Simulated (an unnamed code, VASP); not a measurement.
CoSi: VASP beside the unnamed code

```
Co Si
1.0
     4.51775    0.00000    0.00000
     0.00000    4.51775    0.00000
     0.00000    0.00000    4.51775
Co Si
4 4
Direct
  0.14169 0.14169 0.14169
  0.35831 0.85831 0.64169
  0.64169 0.35831 0.85831
  0.85831 0.64169 0.35831
  0.84224 0.84224 0.84224
  0.65776 0.15776 0.34224
  0.34224 0.65776 0.15776
  0.15776 0.34224 0.65776
```

Alike in both runs: functional PBE; k mesh 8 × 8 × 8; occupations gaussian, width 0.1 eV; no spin polarisation.

The unnamed code relaxed the structure, and its values are those at the end. VASP's run is a single point on that final structure, the one shown.

|  | VASP | unnamed code |
| --- | --- | --- |
| version | VASP 6.6.1 | unnamed code |
| potentials or method | VASP PAW PBE potentials, release 64 (Co, Si) | scalar-relativistic, plane waves, PAW |
| plane-wave cutoff (eV) | 520 | 420 |
| valence electrons in the cell | 52 | 84 |

```tsv
	VASP	unnamed code	unnamed code less VASP
gap on the k mesh at the Fermi level (eV)	none	none	-
pressure (GPa)	-11.1	-11.0	+0.05
rms of the force components (eV/Å)	0.006	0.006	-0.0001
```

A gap of «none» marks a metal or a gap that the smearing closes. The functional is the same, so the differences come from potentials, cutoffs and numerics. VASP's potentials hold 52 valence electrons a cell and the unnamed code's 84, so a difference there can come from the potentials and not from the codes. The unnamed code's warnings: stress scf threshold loose.

Run times:

|  | VASP | unnamed code |
| --- | --- | --- |
| wall time | not given | 34 s |
| run on | 1 core | 2 threads |
| processor | AMD EPYC 9R45 (Zen 5) | Intel Xeon Platinum 8259CL (Skylake/Cascade Lake) |
| launch command | `mpirun -np 1 vasp_std > vasp.out` | `dft run input.yaml --threads 2 --pin off --max-ram 5120MiB --backend cpu --events-out ev --progress --plain --runs-dir out` |

Each run was timed once on a shared host, so it is rough. The unnamed code's time covers its whole relaxation, of 3 steps. The unnamed code was a development build. These times show the scale of the cost.
